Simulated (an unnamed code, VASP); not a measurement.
**Two plane-wave programs on RuBr4**

File INCAR:

```
  PREC = Accurate
  ENCUT = 520
  EDIFF = 1E-6
  ISMEAR = -1
  SIGMA = 0.15
  LREAL = F
  LASPH = T
  NELM = 150
  ALGO = Normal
  ISIF = 2
  LWAVE = F
  LCHARG = F
  MAGMOM = 0 0 0 0 0 0 0 0 0 0 0 0 0 0 0
  LORBIT = 11
  LSORBIT = T
  GGA_COMPAT = F
  LORBMOM = T
  LMAXMIX = 4
  GGA = B5
  ALDAX = 1.0
  AGGAX = 1.0
  AGGAC = 1.0
  ALDAC = 0.0
  IVDW = 12
  VDW_S6 = 1.0
  VDW_S8 = 2.6996
  VDW_A1 = 0.4298
  VDW_A2 = 4.2359
  NBANDS = 57
```

KPOINTS

```
regular mesh
0
Gamma
  4 4 4
```

Contents of POSCAR:

```
RuBr4
1.0
    5.4779891800      0.0000000000      0.0000000000
    0.0000000000      5.4779891800      0.0000000000
    0.0000000000      0.0000000000      5.4779891800
Ru Br
1 4
Direct
    0.0000000000      0.0000000000      0.0000000000
    0.2500000000      0.2500000000      0.2500000000
    0.2500000000      0.7500000000      0.7500000000
    0.7500000000      0.7500000000      0.2500000000
    0.7500000000      0.2500000000      0.7500000000
```

File input.yaml:

```yaml
crystal:
  lattice:
    - [5.47798918, 0.0, 0.0]
    - [0.0, 5.47798918, 0.0]
    - [0.0, 0.0, 5.47798918]
  atoms:
    - { symbol: Ru, position: [0.0, 0.0, 0.0] }
    - { symbol: Br, position: [0.25, 0.25, 0.25] }
    - { symbol: Br, position: [0.25, 0.75, 0.75] }
    - { symbol: Br, position: [0.75, 0.75, 0.25] }
    - { symbol: Br, position: [0.75, 0.25, 0.75] }
hamiltonian:
  xc: blyp
  pseudopotentials: { kind: paw_fr }
  dispersion: d3bj
magnetization:
  noncollinear: true
  spin_orbit: true
kpoints:
  mp_grid: { grid: [4, 4, 4] }
scf:
  occupations: { method: fermi_dirac, width: 0.15 }
output:
  forces: true
  stress: true
  eigenvalues: true
  write_density: true
  write_potential: true
  elf: true
  volumetric_format: npy
```

Change from the starting cell: as made, not relaxed: species swapped into the SnI4 type (P-43m, No. 215).

Alike in both runs: task single point; functional BLYP; dispersion D3(BJ); k mesh 4 × 4 × 4; occupations fermi-dirac, width 0.15 eV; non-collinear spin, spin-orbit coupling.

```csv
,VASP,unnamed code
version,VASP 6.6.1,unnamed code
potentials or method,"VASP PAW PBE potentials, release 64 (Ru_pv, Br)",unnamed-code PAW
plane-wave cutoff (eV),520,420
valence electrons in the cell,42,44
```

VASP gave:

| Quantity | Value |
| --- | --- |
| pressure (GPa) | -1.3 |

**Question.** Estimate the unnamed code's values.

**Answer.** Pressure (GPa): -1.4.

VASP's potentials were made for PBE, not for BLYP. VASP's potentials hold 42 valence electrons a cell and the unnamed code's 44, so a difference there can come from the potentials and not from the codes.

Time and hardware:

|  | VASP | unnamed code |
| --- | --- | --- |
| wall time | not given | 38 s |
| run on | 1 core | 2 threads |
| processor | Intel Xeon Platinum 8375C (Ice Lake) | Arm Neoverse V1 |
| launch command | `mpirun -np 1 vasp_ncl > vasp.out` | `dft run input.yaml --threads 2 --pin off --max-ram 5120MiB --backend cpu --events-out ev --progress --plain --runs-dir out` |

Each time is that of a single run on a host shared with other jobs, which can slow it. A run may also have computed things that aren't shown. The unnamed code was a development build.
